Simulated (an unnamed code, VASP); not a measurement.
## WS2 in VASP and in the unnamed code

```
W S
1.0
     3.16993    0.00000    0.00000
    -1.58497    2.74524    0.00000
     0.00000    0.00000   12.49131
W S
2 4
Direct
  0.33333 0.66667 0.75011
  0.66667 0.33333 0.24989
  0.33333 0.66667 0.12478
  0.66667 0.33333 0.62501
  0.33333 0.66667 0.37499
  0.66667 0.33333 0.87522
```

Alike in both runs: task single point; functional PBE-based screened hybrid with a share of 0.2 of exact exchange and HFSCREEN = 0.2078; k mesh 6 × 6 × 2; no spin polarisation.

|  | VASP | unnamed code |
| --- | --- | --- |
| version | VASP 6.6.1 | unnamed code |
| potentials or method | VASP PAW PBE potentials, release 64 (W_sv, S) | plane waves |
| plane-wave cutoff (eV) | 520 | 420 |
| occupations | gaussian, width 0.01 eV | fixed |
| valence electrons in the cell | 52 | 52 |

VASP gave:

| Item | Value |
| --- | --- |
| gap on the k mesh at the Fermi level (eV) | 1.48 |
| pressure (GPa) | -0.7 |
| traceless stress, the component that is largest in VASP (GPa) | 0.76 |
| rms of the force components (eV/Å) | 0.111 |

Q: Estimate the unnamed code's values.

A: gap on the k mesh at the Fermi level (eV): 1.47; pressure (GPa): -0.3; traceless stress, the component that is largest in VASP (GPa): 0.85; rms of the force components (eV/Å): 0.090.

VASP's potentials were made for PBE, not for PBE-based screened hybrid. Atom by atom the forces differ by 0.021 eV/Å (rms over components). The unnamed code's warnings: stress exchange threshold loose, stress scf threshold loose.

Spin-orbit coupling is off throughout.

Run times:

|  | VASP | unnamed code |
| --- | --- | --- |
| wall time | not given | 40 s |
| run on | 4 cores (one MPI rank each) | 4 threads |
| processor | Intel Xeon 6975P-C (Granite Rapids) | Arm Neoverse N1 |
| launch command | `mpirun -np 4 vasp_std > vasp.out` | `dft run input.yaml --threads 4 --pin off --max-ram 4608MiB --backend cpu --events-out ev --progress --plain --runs-dir out` |

Each time is that of a single run on a shared host, so it is rough. A time includes anything else that the run computed. The unnamed code was a development build.
